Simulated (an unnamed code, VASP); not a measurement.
**Two plane-wave programs on AlGa3N4**

Contents of INCAR:

```
PREC = Accurate
ENCUT = 600
EDIFF = 1E-6
ISMEAR = 0
SIGMA = 0.05
LREAL = F
LASPH = T
NELM = 120
ALGO = Normal
ISIF = 2
LWAVE = F
LCHARG = F
GGA = PS
NBANDS = 41
GGA_COMPAT = F
```

Contents of KPOINTS:

```
Automatic mesh
0
Gamma
  6 6 6
```

POSCAR

```
AlGa3N4
1.0
    4.5511725683      0.0000000000      0.0000000000
    0.0000000000      4.3840832839      0.0000000000
    0.0000000000      0.0000000000      4.4676279261
Al Ga N
1 3 4
Direct
    0.0000000000      0.0000000000      0.0000000000
    0.5000000000      0.5000000000      0.0000000000
    0.5000000000      0.0000000000      0.5000000000
    0.0000000000      0.5000000000      0.5000000000
    0.7550309220      0.7550309220      0.2449690780
    0.7550309220      0.2449690780      0.7550309220
    0.2449690780      0.7550309220      0.7550309220
    0.2449690780      0.2449690780      0.2449690780
```

Input for the unnamed code:

```yaml
crystal:
  lattice:
    - [4.5511725683, 0.0, 0.0]
    - [0.0, 4.3840832839, 0.0]
    - [0.0, 0.0, 4.4676279261]
  atoms:
    - { symbol: Al, position: [0.0, 0.0, 0.0] }
    - { symbol: Ga, position: [0.5, 0.5, 0.0] }
    - { symbol: Ga, position: [0.5, 0.0, 0.5] }
    - { symbol: Ga, position: [0.0, 0.5, 0.5] }
    - { symbol: "N", position: [0.755030922, 0.755030922, 0.244969078] }
    - { symbol: "N", position: [0.755030922, 0.244969078, 0.755030922] }
    - { symbol: "N", position: [0.244969078, 0.755030922, 0.755030922] }
    - { symbol: "N", position: [0.244969078, 0.244969078, 0.244969078] }
basis:
  ecutwfc: "800 eV"
  xc_grid: 4
kpoints:
  mp_grid: { grid: [6, 6, 6] }
hamiltonian:
  xc: pbesol
scf:
  occupations: { method: gaussian, width: 0.05 }
  lower_state_search: "off"
output:
  forces: true
  eigenvalues: true
  stress: true
```

Alike in both runs: task single point; functional PBEsol; k mesh 6 × 6 × 6; occupations gaussian, width 0.05 eV; no spin polarisation.

|  | VASP | unnamed code |
| --- | --- | --- |
| version | VASP 6.6.1 | unnamed code |
| potentials or method | VASP PAW PBE potentials, release 64 (Al, Ga_d, N) | scalar-relativistic, plane waves, PAW |
| plane-wave cutoff (eV) | 600 | 800 |
| valence electrons in the cell | 62 | 62 |

VASP gave:

- gap on the k mesh at the Fermi level (eV): 2.23
- pressure (GPa): -0.3
- traceless stress, the component that is largest in VASP (GPa): -2.46
- rms of the force components (eV/Å): 0.014

Task: Estimate the unnamed code's values.

Result: gap on the k mesh at the Fermi level (eV): 2.21; pressure (GPa): 0.0; traceless stress, the component that is largest in VASP (GPa): -2.45; rms of the force components (eV/Å): 0.013.

VASP's potentials were made for PBE, not for PBEsol. Atom by atom the forces differ by 0.004 eV/Å (rms over components).

Time and hardware:

|  | unnamed code | VASP |
| --- | --- | --- |
| wall time | 57 s | not given |
| run on | 2 threads | 1 core |
| processor | Intel Xeon at 2.5 GHz (Skylake/Cascade Lake) | virtual AMD Turin |
| launch command | `dft run input.yaml --threads 2 --pin off --max-ram 5120MiB --backend cpu --events-out ev --progress --plain --runs-dir out` | `mpirun -np 1 vasp_std > vasp.out` |

Each time is that of a single run on a host shared with other jobs, which can slow it. A time includes anything else that the run computed. The unnamed code was a development build. These times show the scale of the cost.
